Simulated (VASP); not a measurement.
# I (Cmce) in VASP: relaxation of shape and atoms at fixed volume with PBEsol

Aim: the relaxation of shape and atoms at fixed volume of I with PBEsol.

Everything below comes from runs of VASP 6.6.1. Logs are shortened: lines on timing, memory, paths and dates and some standing lists are left out, and cuts for length are marked.

## Step 1: The cell of the first run

The structure is orthorhombic, space group Cmce (No. 64). Conventional cell: a = 7.589 Å, b = 4.428 Å, c = 9.734 Å, α = 90.00°, β = 90.00°, γ = 90.00°. I (site symmetry m) has 4 I at 2.84 to 3.75 Å within 3.8 Å.

## Step 2: Relaxation of shape and atoms at fixed volume, PBEsol (40.89 Å³/atom)

Input file INCAR:

```
SYSTEM = I
PREC = Accurate ; ENCUT = 600
EDIFF = 1E-7 ; ISMEAR = 0
SIGMA = 0.02 ; LREAL = .False.
LASPH = .True. ; NELM = 80
ALGO = Normal ; ISIF = 4
LWAVE = .False. ; LCHARG = .False.
GGA = PS ; IBRION = 2
NSW = 50 ; EDIFFG = -0.01
```

Input file KPOINTS:

```
regular mesh
0
Gamma
  8 8 4
  0 0 0
```

Input file POSCAR:

```
I
1.0
    3.7947082349     -2.2141184777      0.0000000000
    3.7947082349      2.2141184777      0.0000000000
    0.0000000000      0.0000000000      9.7344112932
I
4
Direct
    0.8268617217      0.1731382783      0.8772354788
    0.3268617217      0.6731382783      0.6227645212
    0.1731382783      0.8268617217      0.1227645212
    0.6731382783      0.3268617217      0.3772354788
```

Potentials or basis: VASP PAW PBE potentials, release 64 (I).

Started as:

```console
> cat potpaw_PBE.64/I/POTCAR > POTCAR
> mpirun -np 1 vasp_std > vasp.out
```

OUTCAR:

```text
SYSTEM = I
   PREC = Accurate
   ENCUT = 600
   EDIFF = 1E-7
   ISMEAR = 0
   LREAL = .False.
   LASPH = .True.
   NELM = 80
   ISIF = 4
   GGA = PS
   IBRION = 2
   NSW = 50
   EDIFFG = -0.01

 ion  position               nearest neighbor table
   1  0.827  0.173  0.877-   3 2.84   2 3.32   2 3.32
   2  0.327  0.673  0.623-   4 2.84   1 3.32   1 3.32
   3  0.173  0.827  0.123-   1 2.84   4 3.32   4 3.32
   4  0.673  0.327  0.377-   2 2.84   3 3.32   3 3.32

  LATTYP: Found a base centered orthorhombic cell.
 ALAT       =     4.4282369554
 B/A-ratio  =     1.7138686448
 C/A-ratio  =     2.1982588988

  Lattice vectors:

 A1 = (  -3.7947082349,  -2.2141184777,   0.0000000000)
 A2 = (   3.7947082349,  -2.2141184777,   0.0000000000)
 A3 = (   0.0000000000,   0.0000000000,   9.7344112932)

Analysis of symmetry for initial positions (statically):
=====================================================================
 Subroutine PRICEL returns:
 Original cell was already a primitive cell.

 Routine SETGRP: Setting up the symmetry group for a
 base centered orthorhombic supercell.

 Subroutine GETGRP returns: Found  8 space group operations
 (whereof  4 operations were pure point group operations)
 out of a pool of  8 trial point group operations.

The static configuration has the point symmetry C_2h.
 The point group associated with its full space group is D_2h.

Analysis of symmetry for dynamics (positions and initial velocities):
=====================================================================
 Subroutine PRICEL returns:
 Original cell was already a primitive cell.

 Routine SETGRP: Setting up the symmetry group for a
 base centered orthorhombic supercell.

 Subroutine GETGRP returns: Found  8 space group operations
 (whereof  4 operations were pure point group operations)
 out of a pool of  8 trial point group operations.

The dynamic configuration has the point symmetry C_2h.
 The point group associated with its full space group is D_2h.

 Subroutine INISYM returns: Found  8 space group operations
 (whereof  4 operations are pure point group operations),
 and found     1 'primitive' translations

----------------------------------------------------------------------------------------

                                     Primitive cell

  volume of cell :     163.5758

  direct lattice vectors                    reciprocal lattice vectors
     3.794708235 -2.214118478  0.000000000     0.131762436 -0.225823507  0.000000000
     3.794708235  2.214118478  0.000000000     0.131762436  0.225823507  0.000000000
     0.000000000  0.000000000  9.734411293     0.000000000  0.000000000  0.102728349

  length of vectors
     4.393419081  4.393419081  9.734411293     0.261452856  0.261452856  0.102728349

  position of ions in fractional coordinates (direct lattice)
     0.826861722  0.173138278  0.877235479
     0.326861722  0.673138278  0.622764521
     0.173138278  0.826861722  0.122764521
     0.673138278  0.326861722  0.377235479

  ion indices of the primitive-cell ions
   primitive index   ion index
                 1           1
                 2           2
                 3           3
                 4           4

----------------------------------------------------------------------------------------

 KPOINTS: regular mesh

Automatic generation of k-mesh.
 Grid dimensions read from file:
 generate k-points for:    8    8    4

 Generating k-lattice:

  Cartesian coordinates                     Fractional coordinates (reciprocal lattice)
     0.016470304 -0.028227938  0.000000000     0.125000000  0.000000000  0.000000000
     0.016470304  0.028227938  0.000000000     0.000000000  0.125000000  0.000000000
     0.000000000  0.000000000  0.025682087     0.000000000  0.000000000  0.250000000

  Length of vectors
     0.032681607  0.032681607  0.025682087

  Shift w.r.t. Gamma in fractional coordinates (k-lattice)
     0.000000000  0.000000000  0.000000000

 Subroutine IBZKPT returns following result:
 ===========================================

 Found     63 irreducible k-points:

 Following reciprocal coordinates:
            Coordinates               Weight
  0.000000  0.000000  0.000000      1.000000
  0.125000 -0.000000  0.000000      4.000000
  0.250000 -0.000000  0.000000      4.000000
  0.375000 -0.000000  0.000000      4.000000
  0.500000 -0.000000  0.000000      2.000000
  0.125000  0.125000  0.000000      2.000000
[... 16 lines left out ...]
  0.125000 -0.000000  0.250000      8.000000
  0.250000 -0.000000  0.250000      8.000000
 [... further k-points ...]
   k-points           NKPTS =     63   k-points in BZ     NKDIM =     63   number of bands    NBANDS=     18
   number of dos      NEDOS =    301   number of ions     NIONS =      4
   total plane-waves  NPLWV = 103680
   dimension x,y,z NGX =    36 NGY =   36 NGZ =   80
   dimension x,y,z NGXF=    72 NGYF=   72 NGZF=  160
   ions per type =               4
   NGX,Y,Z   is equivalent  to a cutoff of  13.62, 13.62, 13.66 a.u.
   NGXF,Y,Z  is equivalent  to a cutoff of  27.24, 27.24, 27.33 a.u.
 SYSTEM =  I
   PREC   = accura    normal or accurate (medium, high low for compatibility)
   ISTART =      0    job   : 0-new  1-cont  2-samecut
   ICHARG =      2    charge: 1-file 2-atom 10-const
   ISPIN  =      1    spin polarized calculation?
   LNONCOLLINEAR =      F non collinear calculations
   LSORBIT =      F    spin-orbit coupling
   LASPH  =      T    aspherical Exc in radial PAW
   ENCUT  =  600.0 eV  44.10 Ry    6.64 a.u.   8.77  8.77 19.44*2*pi/ulx,y,z
   NELM   =     80;   NELMIN=  2; NELMDL= -5     # of ELM steps
   EDIFF  = 0.1E-06   stopping-criterion for ELM
   LREAL  =      F    real-space projection
   EDIFFG = -.1E-01   stopping-criterion for IOM
   NSW    =     50    number of steps for IOM
   IBRION =      2    ionic relax: 0-MD 1-quasi-New 2-CG
   NFREE  =      1    steps in history (QN), initial steepest desc. (CG)
   ISIF   =      4    stress and relaxation
   ISYM   =      2    0-nonsym 1-usesym 2-fastsym
   POTIM  = 0.5000    time-step for ionic-motion
   TEBEG  =    0.0;   TEEND  =   0.0 temperature during run
   PSTRESS=    0.0 pullay stress
   NELECT =      28.0000    total number of electrons
   NUPDOWN=      -1.0000    fix difference up-down
   EMIN   =  10.00;   EMAX   =-10.00  energy-range for DOS
   EFERMI =   0.00;   METHOD = LEGACY
   ISMEAR =     0;   SIGMA  =   0.02  broadening in eV -4-tet -1-fermi 0-gaus
   EFERMI_NEDOS =   21; number of points for ismear=-14 and -15
   IALGO  =     38    algorithm
   IMIX   =      4    mixing-type and parameters
     AMIX     =   0.40;   BMIX     =  1.00
     AMIX_MAG =   1.60;   BMIX_MAG =  1.00
  volume/ion in A,a.u.               =      40.89       275.97
  Fermi-wavevector in a.u.,A,eV,Ry     =   0.908980  1.717724 11.241751  0.826245
  Thomas-Fermi vector in A             =   2.032971
   LORBIT       =      0    0 simple, 1 ext, 2 COOP (PROOUT), +10 PAW based schemes
   GGA     = PS    functional components
   LHFCALC =     F    Hartree Fock is set to
   AEXX    =    0.0000 exact exchange contribution
   IVDW    =     0    specifies the selected vdW correction
   LEPSILON=     F    determine dielectric tensor
   LRPA    =     F    only Hartree local field effects (RPA)
 conjugate gradient relaxation of ions
 non-spin polarized calculation
 Gauss-broadening in eV      SIGMA  =   0.02
  energy-cutoff  :      600.00
  volume of cell :      163.58
 maximum number of plane-waves:      5484
   NGX = 17   NGY = 17   NGZ = 39

--------------------------------------- Ionic step        1  -------------------------------------------

 number of electron      28.0000002 magnetization

 Free energy of the ion-electron system (eV)
  ---------------------------------------------------
  ext. energy  EPLUGINS =         0.00000000
  ---------------------------------------------------
  free energy    TOTEN  =        -7.01102393 eV

  energy without entropy =       -7.01102393  energy(sigma->0) =       -7.01102393

------------------------ aborting loop because EDIFF is reached ----------------------------------------

  FORCE on cell =-STRESS in cart. coord.  units (eV):
  Direction    XX          YY          ZZ          XY          YZ          ZX
  --------------------------------------------------------------------------------------
  -------------------------------------------------------------------------------------
  Total       -0.1012042     -0.8772569     -1.4700706      0.0000000      0.0000000      0.0000000
  in kB       -0.9912658     -8.5924784    -14.3989170      0.0000000      0.0000000      0.0000000
  external PRESSURE =      -7.9942204 kB  Pullay stress =       0.0000000 kB

 VOLUME and BASIS-vectors are now :
 -----------------------------------------------------------------------------
  energy-cutoff  :      600.00
  volume of cell :      163.58
      direct lattice vectors                 reciprocal lattice vectors
     3.794708235 -2.214118478  0.000000000     0.131762436 -0.225823507  0.000000000
     3.794708235  2.214118478  0.000000000     0.131762436  0.225823507  0.000000000
     0.000000000  0.000000000  9.734411293     0.000000000  0.000000000  0.102728349
[... 153 lines left out ...]
 POSITION                                       TOTAL-FORCE (eV/Angst)
 -----------------------------------------------------------------------------------
      3.84253     -1.44934      8.45995         0.000000     -0.003773      0.015638
      3.84253      0.75757      6.00701         0.000000     -0.003773     -0.015638
      3.84253      1.44934      1.18469         0.000000      0.003773     -0.015638
      3.84253     -0.75757      3.63763         0.000000      0.003773      0.015638
 -----------------------------------------------------------------------------------
    total drift:                                0.000000      0.000000      0.000000

  FREE ENERGIE OF THE ION-ELECTRON SYSTEM (eV)
  ---------------------------------------------------
  free  energy   TOTEN  =        -7.0198513230 eV

  energy  without entropy=       -7.0198513230  energy(sigma->0) =       -7.01985132

--------------------------------------- Ionic step        6  -------------------------------------------

 number of electron      27.9999999 magnetization

 Free energy of the ion-electron system (eV)
  ---------------------------------------------------
  ext. energy  EPLUGINS =         0.00000000
  ---------------------------------------------------
  free energy    TOTEN  =        -7.01987338 eV

  energy without entropy =       -7.01987338  energy(sigma->0) =       -7.01987338

 E-fermi :   3.0385     XC(G=0):  -8.3790

 val. band max:        2.9544365026   @ k =   0.0000   0.0000   0.0000
 cond. band min:       3.7943622849   @ k =   0.5000   0.3750   0.0000
 fundamental gap:      0.8399257824
 Fermi energy:         3.0384564268

 k-point     1 :       0.0000    0.0000    0.0000
  band No.  band energies     occupation
      1     -10.7863      2.00000
      2      -9.9464      2.00000
      3      -9.2420      2.00000
      4      -7.7569      2.00000
      5      -1.7872      2.00000
      6      -0.1430      2.00000
[... 10 lines left out ...]
     17       7.5815      0.00000
     18       7.7144      0.00000
[... 463 lines left out ...]
 k-point    24 :       0.2500   -0.0000    0.2500
  band No.  band energies     occupation
      1     -10.4527      2.00000
      2     -10.0279      2.00000
      3      -8.8324      2.00000
      4      -8.1474      2.00000
      5      -1.7169      2.00000
      6      -1.1405      2.00000
[... 10 lines left out ...]
     17       8.5642      0.00000
     18       8.6822      0.00000

 [... further k-points ...]

------------------------ aborting loop because EDIFF is reached ----------------------------------------

  FORCE on cell =-STRESS in cart. coord.  units (eV):
  Direction    XX          YY          ZZ          XY          YZ          ZX
  --------------------------------------------------------------------------------------
  -------------------------------------------------------------------------------------
  Total       -0.2189888     -0.2606120     -0.2019702      0.0000000     -0.0000000      0.0000000
  in kB       -2.1449319     -2.5526196     -1.9782397      0.0000000     -0.0000000      0.0000000
  external PRESSURE =      -2.2252637 kB  Pullay stress =       0.0000000 kB

 VOLUME and BASIS-vectors are now :
 -----------------------------------------------------------------------------
  energy-cutoff  :      600.00
  volume of cell :      163.58
      direct lattice vectors                 reciprocal lattice vectors
     3.840443547 -2.208092793  0.000000000     0.130193295 -0.226439759 -0.000000000
     3.840443547  2.208092793 -0.000000000     0.130193295  0.226439759  0.000000000
     0.000000000 -0.000000000  9.644733509     0.000000000  0.000000000  0.103683528

 POSITION                                       TOTAL-FORCE (eV/Angst)
 -----------------------------------------------------------------------------------
      3.84044     -1.44985      8.46114         0.000000     -0.004092      0.005868
      3.84044      0.75824      6.00596         0.000000     -0.004092     -0.005868
      3.84044      1.44985      1.18359         0.000000      0.004092     -0.005868
      3.84044     -0.75824      3.63877         0.000000      0.004092      0.005868
 -----------------------------------------------------------------------------------
    total drift:                                0.000000      0.000000      0.000000

  FREE ENERGIE OF THE ION-ELECTRON SYSTEM (eV)
  ---------------------------------------------------
  free  energy   TOTEN  =        -7.0198733817 eV

  energy  without entropy=       -7.0198733817  energy(sigma->0) =       -7.01987338

 reached required accuracy - stopping structural energy minimisation
```

Wall time 16 min (1 thread of Intel Xeon 8259CL, shared host); peak memory 0.43 GiB.

Results:

```yaml
Free_energy: -7.0199 eV
Energy_gained_by_relaxing: 2.2 meV/atom
Ionic_steps: 6
Pressure_after_relaxing: -0.2 GPa
Largest_force_after_relaxing: 0.007 eV/Å
Band_gap_on_the_k_mesh: 0.84 eV (least direct gap 1.08 eV)
```

Forces on the atoms (eV/Å):
```
I    0.000 -0.004  0.006
I    0.000 -0.004 -0.006
I    0.000  0.004 -0.006
I    0.000  0.004  0.006
```

Step by step:
```tsv
step	energy change (eV)	largest force (eV/Å)	pressure (GPa)	volume (Å³)
1	0.0000	0.1246	-0.80	163.58
2	-0.0083	0.0225	-0.33	163.58
3	-0.0085	0.0288	-0.24	163.58
4	-0.0087	0.0174	-0.24	163.58
5	-0.0088	0.0161	-0.21	163.58
6	-0.0088	0.0072	-0.22	163.58
```

Final structure:
```
I
1.0
     3.84044   -2.20809    0.00000
     3.84044    2.20809    0.00000
     0.00000    0.00000    9.64473
I
4
Direct
  0.82830 0.17170 0.87728
  0.32830 0.67170 0.62272
  0.17170 0.82830 0.12272
  0.67170 0.32830 0.37728
```

Levels at points of the mesh, in eV from the valence-band top:
| k point | band 12 | band 13 | band 14 | band 15 | band 16 | band 17 |
| --- | --- | --- | --- | --- | --- | --- |
| (0.00, 0.00, 0.00) | -0.85 | -0.59 | 0.00 | 1.09 | 1.93 | 4.63 |
| (0.50, 0.00, 0.00) | -1.73 | -0.92 | -0.92 | 2.22 | 2.22 | 4.98 |
| (0.50, 0.50, 0.00) | -1.61 | -1.04 | -0.44 | 0.94 | 1.70 | 4.51 |
| (0.00, 0.00, 0.50) | -0.82 | -0.22 | -0.22 | 1.19 | 1.19 | 5.23 |
| (0.50, 0.00, 0.50) | -1.05 | -0.01 | -0.01 | 1.20 | 1.20 | 5.44 |
| (0.50, 0.50, 0.50) | -1.21 | -1.08 | -1.08 | 1.03 | 1.03 | 5.52 |

Caveat: the PAW data sets were made with another functional, which shifts forces and pressure a little; spin-orbit coupling is left out, which moves the levels of the heavy elements.
